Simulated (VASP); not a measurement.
# ZnS (P6_3mc) in VASP: relaxation of cell and atoms with r2SCAN

Aim: the relaxation of cell and atoms of ZnS with r2SCAN.

All numbers are computed with VASP 6.6.1; they aren't measurements. Logs are shortened: lines on timing, memory, paths and dates and some standing lists are left out, and cuts for length are marked.

## Step 1: The cell of the first run

The structure is hexagonal, space group P6_3mc (No. 186). The conventional cell has a = 3.846 Å, b = 3.846 Å, c = 6.304 Å, α = 90.00°, β = 90.00°, γ = 120.00°. Zn (site symmetry 3m) has 4 S at 2.36 Å within 3.1 Å. S (site symmetry 3m) has 4 Zn at 2.36 Å within 3.1 Å.

## Step 2: Relaxation of cell and atoms, r2SCAN

Input file POSCAR:

```
ZnS
1.0
    3.8457820700      0.0000000000      0.0000000000
   -1.9228910350      3.3305449700      0.0000000000
    0.0000000000      0.0000000000      6.3040208800
Zn S
2 2
Direct
    0.3333333333      0.6666666667      0.0052010958
    0.6666666667      0.3333333333      0.5052010958
    0.3333333333      0.6666666667      0.3797989042
    0.6666666667      0.3333333333      0.8797989042
```

Input file INCAR.step1:

```
SYSTEM = ZnS
PREC = Accurate
ENCUT = 600
ISMEAR = -1
SIGMA = 0.02
LREAL = .False.
LASPH = .True.
NELM = 100
GGA = PE
ALGO = Normal
EDIFF = 1E-4
LWAVE = .True.
LCHARG = .False.
```

Input file INCAR.step2:

```
SYSTEM = ZnS
PREC = Accurate
ENCUT = 600
EDIFF = 1E-6
ISMEAR = -1
SIGMA = 0.02
LREAL = .False.
LASPH = .True.
NELM = 100
ALGO = Normal
ISIF = 3
LWAVE = .False.
LCHARG = .False.
METAGGA = R2SCAN
LMIXTAU = .True.
IBRION = 2
NSW = 80
EDIFFG = -0.005
ISTART = 1
```

Input file KPOINTS:

```
regular mesh
0
Gamma
  12 12 4
  0 0 0
```

Potentials or basis: VASP PAW PBE potentials, release 64 (Zn, S).

Run with:

```
cat potpaw_PBE.64/Zn/POTCAR potpaw_PBE.64/S/POTCAR > POTCAR
cp INCAR.step1 INCAR
mpirun -np 1 vasp_std > vasp.out
cp INCAR.step2 INCAR
mpirun -np 1 vasp_std > vasp.out
```

OUTCAR:

```text
SYSTEM = ZnS
   PREC = Accurate
   ENCUT = 600
   EDIFF = 1E-6
   ISMEAR = -1
   LREAL = .False.
   LASPH = .True.
   NELM = 100
   ISIF = 3
   METAGGA = R2SCAN
   IBRION = 2
   NSW = 80
   EDIFFG = -0.005
   ISTART = 1

 ion  position               nearest neighbor table
   1  0.333  0.667  0.005-   4 2.36   4 2.36   4 2.36   3 2.36
   2  0.667  0.333  0.505-   3 2.36   3 2.36   3 2.36   4 2.36
   3  0.333  0.667  0.380-   2 2.36   2 2.36   2 2.36   1 2.36
   4  0.667  0.333  0.880-   1 2.36   1 2.36   1 2.36   2 2.36

  LATTYP: Found a hexagonal cell.
 ALAT       =     3.8457820700
 C/A-ratio  =     1.6392038772

  Lattice vectors:

 A1 = (   3.8457820700,   0.0000000000,   0.0000000000)
 A2 = (  -1.9228910350,   3.3305449700,   0.0000000000)
 A3 = (   0.0000000000,   0.0000000000,   6.3040208800)

Analysis of symmetry for initial positions (statically):
=====================================================================
 Subroutine PRICEL returns:
 Original cell was already a primitive cell.

 Routine SETGRP: Setting up the symmetry group for a
 hexagonal supercell.

 Subroutine GETGRP returns: Found 12 space group operations
 (whereof  6 operations were pure point group operations)
 out of a pool of 24 trial point group operations.

The static configuration has the point symmetry C_3v.
 The point group associated with its full space group is C_6v.

Analysis of symmetry for dynamics (positions and initial velocities):
=====================================================================
 Subroutine PRICEL returns:
 Original cell was already a primitive cell.

 Routine SETGRP: Setting up the symmetry group for a
 hexagonal supercell.

 Subroutine GETGRP returns: Found 12 space group operations
 (whereof  6 operations were pure point group operations)
 out of a pool of 24 trial point group operations.

The dynamic configuration has the point symmetry C_3v.
 The point group associated with its full space group is C_6v.

 Subroutine INISYM returns: Found 12 space group operations
 (whereof  6 operations are pure point group operations),
 and found     1 'primitive' translations

----------------------------------------------------------------------------------------

                                     Primitive cell

  volume of cell :      80.7454

  direct lattice vectors                    reciprocal lattice vectors
     3.845782070  0.000000000  0.000000000     0.260025134  0.150125581  0.000000000
    -1.922891035  3.330544970  0.000000000     0.000000000  0.300251163  0.000000000
     0.000000000  0.000000000  6.304020880     0.000000000  0.000000000  0.158628916

  length of vectors
     3.845782070  3.845782070  6.304020880     0.300251163  0.300251163  0.158628916

  position of ions in fractional coordinates (direct lattice)
     0.333333333  0.666666667  0.005201096
     0.666666667  0.333333333  0.505201096
     0.333333333  0.666666667  0.379798904
     0.666666667  0.333333333  0.879798904

  ion indices of the primitive-cell ions
   primitive index   ion index
                 1           1
                 2           2
                 3           3
                 4           4

----------------------------------------------------------------------------------------

 KPOINTS: regular mesh

Automatic generation of k-mesh.
 Grid dimensions read from file:
 generate k-points for:   12   12    4

 Generating k-lattice:

  Cartesian coordinates                     Fractional coordinates (reciprocal lattice)
     0.021668761  0.012510465  0.000000000     0.083333333  0.000000000  0.000000000
     0.000000000  0.025020930  0.000000000     0.000000000  0.083333333  0.000000000
     0.000000000  0.000000000  0.039657229     0.000000000  0.000000000  0.250000000

  Length of vectors
     0.025020930  0.025020930  0.039657229

  Shift w.r.t. Gamma in fractional coordinates (k-lattice)
     0.000000000  0.000000000  0.000000000

 Subroutine IBZKPT returns following result:
 ===========================================

 Found     57 irreducible k-points:

 Following reciprocal coordinates:
            Coordinates               Weight
  0.000000  0.000000  0.000000      1.000000
  0.083333 -0.000000  0.000000      6.000000
  0.166667  0.000000  0.000000      6.000000
  0.250000 -0.000000  0.000000      6.000000
  0.333333  0.000000  0.000000      6.000000
  0.416667 -0.000000  0.000000      6.000000
[... 16 lines left out ...]
  0.250000 -0.000000  0.250000     12.000000
  0.333333  0.000000  0.250000     12.000000
 [... further k-points ...]
   k-points           NKPTS =     57   k-points in BZ     NKDIM =     57   number of bands    NBANDS=     22
   number of dos      NEDOS =    301   number of ions     NIONS =      4
   total plane-waves  NPLWV =  51200
   dimension x,y,z NGX =    32 NGY =   32 NGZ =   50
   dimension x,y,z NGXF=    64 NGYF=   64 NGZF=  100
   ions per type =               2   2
   NGX,Y,Z   is equivalent  to a cutoff of  13.83, 13.83, 13.19 a.u.
   NGXF,Y,Z  is equivalent  to a cutoff of  27.67, 27.67, 26.37 a.u.
 SYSTEM =  ZnS
   PREC   = accura    normal or accurate (medium, high low for compatibility)
   ISTART =      1    job   : 0-new  1-cont  2-samecut
   ICHARG =      0    charge: 1-file 2-atom 10-const
   ISPIN  =      1    spin polarized calculation?
   LNONCOLLINEAR =      F non collinear calculations
   LSORBIT =      F    spin-orbit coupling
   LASPH  =      T    aspherical Exc in radial PAW
   ENCUT  =  600.0 eV  44.10 Ry    6.64 a.u.   7.68  7.68 12.59*2*pi/ulx,y,z
   NELM   =    100;   NELMIN=  2; NELMDL=  0     # of ELM steps
   EDIFF  = 0.1E-05   stopping-criterion for ELM
   LREAL  =      F    real-space projection
   EDIFFG = -.5E-02   stopping-criterion for IOM
   NSW    =     80    number of steps for IOM
   IBRION =      2    ionic relax: 0-MD 1-quasi-New 2-CG
   NFREE  =      1    steps in history (QN), initial steepest desc. (CG)
   ISIF   =      3    stress and relaxation
   ISYM   =      2    0-nonsym 1-usesym 2-fastsym
   POTIM  = 0.5000    time-step for ionic-motion
   TEBEG  =    0.0;   TEEND  =   0.0 temperature during run
   PSTRESS=    0.0 pullay stress
   NELECT =      36.0000    total number of electrons
   NUPDOWN=      -1.0000    fix difference up-down
   EMIN   =  10.00;   EMAX   =-10.00  energy-range for DOS
   EFERMI =   0.00;   METHOD = LEGACY
   ISMEAR =    -1;   SIGMA  =   0.02  broadening in eV -4-tet -1-fermi 0-gaus
   EFERMI_NEDOS =   21; number of points for ismear=-14 and -15
   IALGO  =     38    algorithm
   IMIX   =      4    mixing-type and parameters
     AMIX     =   0.40;   BMIX     =  1.00
     AMIX_MAG =   1.60;   BMIX_MAG =  1.00
  volume/ion in A,a.u.               =      20.19       136.22
  Fermi-wavevector in a.u.,A,eV,Ry     =   1.250652  2.363389 21.281284  1.564130
  Thomas-Fermi vector in A             =   2.384636
   LORBIT       =      0    0 simple, 1 ext, 2 COOP (PROOUT), +10 PAW based schemes
   METAGGA = R2SCAN    functional components
   LHFCALC =     F    Hartree Fock is set to
   AEXX    =    0.0000 exact exchange contribution
   IVDW    =     0    specifies the selected vdW correction
   LEPSILON=     F    determine dielectric tensor
   LRPA    =     F    only Hartree local field effects (RPA)
 conjugate gradient relaxation of ions
 non-spin polarized calculation
  energy-cutoff  :      600.00
  volume of cell :       80.75
 maximum number of plane-waves:      2743
 NGX is ok and might be reduce to    32

--------------------------------------- Ionic step        1  -------------------------------------------

 number of electron      35.9999972 magnetization

 Free energy of the ion-electron system (eV)
  ---------------------------------------------------
  ext. energy  EPLUGINS =         0.00000000
  ---------------------------------------------------
  free energy    TOTEN  =       -37.70819116 eV

  energy without entropy =      -37.70819116  energy(sigma->0) =      -37.70819116

------------------------ aborting loop because EDIFF is reached ----------------------------------------

  FORCE on cell =-STRESS in cart. coord.  units (eV):
  Direction    XX          YY          ZZ          XY          YZ          ZX
  --------------------------------------------------------------------------------------
  -------------------------------------------------------------------------------------
  Total       -1.1212851     -1.1212851     -1.1109504      0.0000000      0.0000000      0.0000000
  in kB      -22.2489249    -22.2489249    -22.0438592      0.0000000      0.0000000      0.0000000
  external PRESSURE =     -22.1805697 kB  Pullay stress =       0.0000000 kB

 VOLUME and BASIS-vectors are now :
 -----------------------------------------------------------------------------
  energy-cutoff  :      600.00
  volume of cell :       80.75
      direct lattice vectors                 reciprocal lattice vectors
     3.845782070  0.000000000  0.000000000     0.260025134  0.150125581  0.000000000
    -1.922891035  3.330544970  0.000000000     0.000000000  0.300251163  0.000000000
     0.000000000  0.000000000  6.304020880     0.000000000  0.000000000  0.158628916
[... 191 lines left out ...]
 POSITION                                       TOTAL-FORCE (eV/Angst)
 -----------------------------------------------------------------------------------
     -0.00000      2.19773      0.03252         0.000000     -0.000000      0.007818
      1.90329      1.09886      3.15387        -0.000000      0.000000      0.007818
     -0.00000      2.19773      2.37092        -0.000000     -0.000000     -0.007818
      1.90329      1.09886      5.49227        -0.000000      0.000000     -0.007818
 -----------------------------------------------------------------------------------
    total drift:                               -0.000000      0.000000     -0.006887

  FREE ENERGIE OF THE ION-ELECTRON SYSTEM (eV)
  ---------------------------------------------------
  free  energy   TOTEN  =       -37.7265727141 eV

  energy  without entropy=      -37.7265727141  energy(sigma->0) =      -37.72657271

--------------------------------------- Ionic step        7  -------------------------------------------

 number of electron      35.9999985 magnetization

 Free energy of the ion-electron system (eV)
  ---------------------------------------------------
  ext. energy  EPLUGINS =         0.00000000
  ---------------------------------------------------
  free energy    TOTEN  =       -37.72660106 eV

  energy without entropy =      -37.72660106  energy(sigma->0) =      -37.72660106

 E-fermi :   2.3281     XC(G=0): -10.3144

 val. band max:        1.9213673755   @ k =   0.0000   0.0000   0.0000
 cond. band min:       4.7090858486   @ k =   0.0000   0.0000   0.0000
 fundamental gap:      2.7877184731
 Fermi energy:         2.3281258748

 k-point     1 :       0.0000    0.0000    0.0000
  band No.  band energies     occupation
      1     -11.8343      2.00000
      2     -10.8742      2.00000
      3      -4.6172      2.00000
      4      -4.6015      2.00000
      5      -4.6014      2.00000
      6      -4.5105      2.00000
[... 14 lines left out ...]
     21       8.7224      0.00000
     22       8.7224      0.00000
[... 552 lines left out ...]
  band No.  band energies     occupation
      1     -11.1094      2.00000
      2     -10.6810      2.00000
      3      -4.6097      2.00000
      4      -4.5285      2.00000
      5      -4.4841      2.00000
      6      -4.3664      2.00000
[... 14 lines left out ...]
     21       8.0900      0.00000
     22       8.6205      0.00000

 [... further k-points ...]

------------------------ aborting loop because EDIFF is reached ----------------------------------------

  FORCE on cell =-STRESS in cart. coord.  units (eV):
  Direction    XX          YY          ZZ          XY          YZ          ZX
  --------------------------------------------------------------------------------------
  -------------------------------------------------------------------------------------
  Total       -0.0008643     -0.0008643      0.0005306      0.0000000     -0.0000000      0.0000000
  in kB       -0.0176787     -0.0176787      0.0108534      0.0000000     -0.0000000      0.0000000
  external PRESSURE =      -0.0081680 kB  Pullay stress =       0.0000000 kB

 VOLUME and BASIS-vectors are now :
 -----------------------------------------------------------------------------
  energy-cutoff  :      600.00
  volume of cell :       78.33
      direct lattice vectors                 reciprocal lattice vectors
     3.805166176  0.000000000  0.000000000     0.262800612  0.151728004 -0.000000000
    -1.902583088  3.295370574 -0.000000000     0.000000000  0.303456008  0.000000000
     0.000000000  0.000000000  6.246481642    -0.000000000 -0.000000000  0.160090121

 POSITION                                       TOTAL-FORCE (eV/Angst)
 -----------------------------------------------------------------------------------
     -0.00000      2.19691      0.03387        -0.000000      0.000000     -0.002006
      1.90258      1.09846      3.15711         0.000000     -0.000000     -0.002006
     -0.00000      2.19691      2.37103         0.000000     -0.000000      0.002006
      1.90258      1.09846      5.49427        -0.000000     -0.000000      0.002006
 -----------------------------------------------------------------------------------
    total drift:                               -0.000000      0.000000     -0.008922

  FREE ENERGIE OF THE ION-ELECTRON SYSTEM (eV)
  ---------------------------------------------------
  free  energy   TOTEN  =       -37.7266010555 eV

  energy  without entropy=      -37.7266010555  energy(sigma->0) =      -37.72660106

 reached required accuracy - stopping structural energy minimisation
```

Wall time 39 min (1 thread of Intel Xeon 8259CL, shared host); peak memory 0.32 GiB.

Results:

```yaml
Free_energy: -37.7266 eV
Relaxed_volume: 19.58 Å³/atom
Relaxed_cell: a = 3.805 Å, b = 3.805 Å, c = 6.246 Å, α = 90.00°, β = 90.00°, γ = 120.00°
Space_group_after_relaxing_to_0.1_Å: P6_3mc (No. 186)
Energy_gained_by_relaxing: 4.6 meV/atom
Ionic_steps: 7
Pressure_after_relaxing: 0.0 GPa
Band_gap_on_the_k_mesh: 2.79 eV
```

Forces on the atoms (eV/Å):
```
Zn   0.000  0.000 -0.002
Zn   0.000  0.000 -0.002
S    0.000  0.000  0.002
S    0.000  0.000  0.002
```

Step by step:
```
step  energy change (eV)  largest force (eV/Å)  pressure (GPa)  volume (Å³)
   1              0.0000                0.0131           -2.22        80.75
   2             -0.0167                0.0204            0.84        77.52
   3             -0.0184                0.0122            0.13        78.25
   4             -0.0183                0.0107           -0.03        78.39
   5             -0.0184                0.0112           -0.02        78.34
   6             -0.0184                0.0078            0.00        78.34
   7             -0.0184                0.0020            0.00        78.33
```

Final structure:
```
CELL_PARAMETERS angstrom
3.80517 0.00000 0.00000
-1.90258 3.29537 0.00000
0.00000 0.00000 6.24648
ATOMIC_POSITIONS crystal
Zn 0.33333 0.66667 0.00542
Zn 0.66667 0.33333 0.50542
S 0.33333 0.66667 0.37958
S 0.66667 0.33333 0.87958
```

Levels at points of the mesh, in eV from the valence-band top:
| k point | band 15 | band 16 | band 17 | band 18 | band 19 | band 20 | band 21 | band 22 |
| --- | --- | --- | --- | --- | --- | --- | --- | --- |
| (0.00, 0.00, 0.00) | -0.92 | -0.09 | 0.00 | 0.00 | 2.79 | 3.62 | 6.80 | 6.80 |
| (0.50, 0.00, 0.00) | -3.36 | -2.31 | -1.73 | -0.91 | 4.05 | 4.78 | 5.45 | 7.37 |
| (0.00, 0.00, 0.50) | -0.48 | -0.48 | -0.48 | -0.48 | 4.11 | 4.11 | 7.26 | 7.26 |
| (0.50, 0.00, 0.50) | -1.68 | -1.68 | -1.66 | -1.66 | 3.96 | 3.96 | 5.66 | 5.66 |

Caveat: the PAW data sets were made with another functional, which shifts forces and pressure a little.
